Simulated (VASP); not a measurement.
A run of VASP 6.6.1:

Contents of INCAR:

```
SYSTEM = RbCl
PREC = Accurate
ENCUT = 500
EDIFF = 1E-6
ISMEAR = 0
SIGMA = 0.1
LREAL = .False.
LASPH = .True.
NELM = 120
ALGO = Normal
ISIF = 2
LWAVE = .False.
LCHARG = .False.
GGA = CA
NBANDS = 15
GGA_COMPAT = .False.
```

KPOINTS

```
regular mesh
0
Gamma
  6 6 6
  0 0 0
```

File POSCAR:

```
RbCl
1.0
    0.0000000000      3.2740000000      3.2740000000
    3.2740000000      0.0000000000      3.2740000000
    3.2740000000      3.2740000000      0.0000000000
Rb Cl
1 1
Direct
    0.0000000000      0.0000000000      0.0000000000
    0.5000000000      0.5000000000      0.5000000000
```

Potentials or basis: VASP PAW LDA potentials, release 64 (Rb_sv, Cl).

Run with:

```bash
$ cat potpaw_LDA.64/Rb_sv/POTCAR potpaw_LDA.64/Cl/POTCAR > POTCAR
$ mpirun -np 1 vasp_std > vasp.out
```

Hardware: 1 thread of Intel Xeon 8259CL (shared host).

Question: Estimate the wall time of this run.

Answer: It took 37 s on 1 thread of Intel Xeon 8259CL, on a shared host, peak memory 0.14 GiB. Counts: scf iterations 12, k points 16.
